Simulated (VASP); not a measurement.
## MgS: elastic constants with LDA

Crystal: MgS.

```
Mg S
1.0
     0.00000    2.54496    2.54496
     2.54496    0.00000    2.54496
     2.54496    2.54496    0.00000
Mg S
1 1
Direct
  0.00000 0.00000 0.00000
  0.50000 0.50000 0.50000
```

* Program: VASP 6.6.1
* Task: elastic constants
* Functional: LDA
* Potentials or basis: VASP PAW LDA potentials, release 64 (Mg, S)
* Cutoff: 600 eV
* k mesh: 8 × 8 × 8
* Occupations: gaussian, width 0.01 eV
* Spin: no spin polarisation
* Dipole correction: no
* Ions in elastic constants: relaxed
* Further INCAR settings: ALGO = Normal; EDIFF = 1e-08; IBRION = 6; POTIM = 0.015; NSW = 1; ISIF = 3

```yaml
Elastic_constants_C11_C12_C44: 183, 45, 58 GPa
Voigt_bulk_modulus: 91 GPa
Highest_phonon_frequency_at_Γ_LO-TO_splitting_left_out: 269 cm⁻¹
```

Phonon frequencies in cm⁻¹ (negative: imaginary):
| q point | frequencies |
| --- | --- |
| (0.000, 0.000, 0.000) | 0 0 0 269 269 269 |

Elastic tensor in Voigt notation (GPa, in the Cartesian axes of the cell as first typed):
```
183  45  45   0   0   0
 45 183  45   0   0   0
 45  45 183   0   0   0
  0   0   0  58   0   0
  0   0   0   0  58   0
  0   0   0   0   0  58
```

Clamped-ion elastic tensor (GPa):
```
183  45  45   0   0   0
 45 183  45   0   0   0
 45  45 183   0   0   0
  0   0   0  58   0   0
  0   0   0   0  58   0
  0   0   0   0   0  58
```

Run time: 2.9 min on 1 thread of Intel(R) Xeon(R) 6975P-C (Granite Rapids), with other jobs on the host, peak memory 0.23 GiB.

Note on the elastic constants: the cell is under a pressure of 1.4 GPa, the mean of the first three numbers on the first "in kB" line of OUTCAR. VASP's IBRION = 6 tables leave the pressure out of the nine constants of the upper-left block (C11, C12, …, C33). This is a convention, and it matters only for a stressed cell: the moduli and the test of stability need the slopes of stress against strain, which include it. So 1.4 GPa was added to those nine, and the others, such as C44, are unchanged. That makes C11 183 GPa in place of 181, and the Voigt bulk modulus 91 GPa in place of 90.

Caveat: the cell is under stress, which shifts elastic constants.
